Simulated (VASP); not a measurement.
The system is PbS2.

```
Pb S
1.0
     0.00000    3.39102    3.39102
     3.39102    0.00000    3.39102
     3.39102    3.39102    0.00000
Pb S
1 2
Cartesian
  0.0000 0.0000 0.0000
  1.6955 1.6955 1.6955
  5.0865 5.0865 5.0865
```

Base run:

| Item | Value |
| --- | --- |
| Program | VASP 6.6.1 |
| Functional | PBE |
| Potentials or basis | VASP PAW PBE potentials, release 64 (Pb_d, S) |
| Cutoff | 500 eV |
| k mesh | 10 × 10 × 10 |
| Occupations | gaussian, width 0.05 eV |
| Spin | no spin polarisation |

Its results: band gap on the k mesh zero (bands 13 and 14 overlap by 1.26 eV); pressure 0.0 GPa.

The run is repeated on the same cell with these changes: functional from PBE to PBEsol. What comes out?

Band gap on the k mesh zero (bands 13 and 14 overlap by 1.29 eV); pressure -2.8 GPa.

PBEsol binds more tightly than PBE, so the same cell stands under less pressure.

Caveats: spin-orbit coupling is left out, which moves the levels of the heavy elements; the PAW data sets were made with another functional, which shifts forces and pressure a little (at least some runs).

Wall time of the runs with 3 atoms in the input: PBE single point, 99 s; PBEsol single point, 1.8 min. They ran on one MPI rank of Intel Xeon 8259CL. Launch command: `mpirun -np 1 vasp_std > vasp.out`. The times give a sense of scale, and aren't a controlled comparison. The hosts were shared, so the times are rough.
